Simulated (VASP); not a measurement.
A run of VASP 6.6.1 is set up as follows.

INCAR

```
  PREC = Accurate
  ENCUT = 500
  EDIFF = 1E-6
  ISMEAR = 0
  SIGMA = 0.2
  LREAL = F
  LASPH = T
  NELM = 120
  ALGO = Normal
  ISIF = 2
  LWAVE = F
  LCHARG = F
  GGA = PE
  NBANDS = 26
  GGA_COMPAT = F
```

File KPOINTS:

```
Automatic mesh
0
Gamma
  4 4 4
```

File POSCAR:

```
Si7P
1.0
   -2.5464551476      2.5464551476      4.9277122808
    2.5464551476     -2.5464551476      4.9277122808
    2.5464551476      2.5464551476     -4.9277122808
Si P
7 1
Direct
    0.5000000000      0.5000000000      0.0000000000
    0.5000000000      0.0000000000      0.5000000000
    0.0000000000      0.5000000000      0.5000000000
    0.7500000000      0.2500000000      0.5000000000
    0.2500000000      0.7500000000      0.5000000000
    0.7556284542      0.7556284542      0.0000000000
    0.2443715458      0.2443715458      0.0000000000
    0.0000000000      0.0000000000      0.0000000000
```

Potentials or basis: VASP PAW PBE potentials, release 64 (Si, P).

Run with:

```sh
$ cat potpaw_PBE.64/Si/POTCAR potpaw_PBE.64/P/POTCAR > POTCAR
$ mpirun -np 1 vasp_std > vasp.out
```

Q: Estimate the largest force.

A: 0.055 eV/Å.

Q: What does it give for the band gap on the k mesh?

A: Zero (an odd number of electrons rules out a gap without spin polarisation).

Q: What does it give for the pressure?

A: 0.1 GPa.

Forces in eV/Å, atoms in the order of the input:
```
Si   0.000  0.000  0.000
Si   0.000  0.000  0.000
Si   0.000  0.000  0.000
Si   0.000  0.000  0.000
Si   0.000  0.000  0.000
Si   0.000  0.000  0.055
Si   0.000  0.000 -0.055
P    0.000  0.000  0.000
```

Caveat: an odd number of electrons without spin polarisation forces a metal; a magnetic or distorted state may lie lower.

Time and hardware: the PBE single point behind this (8 atoms in its input) needed 55 s of wall time on one MPI rank of Intel Xeon (Emerald Rapids). The host was shared with other jobs, which can slow a run.
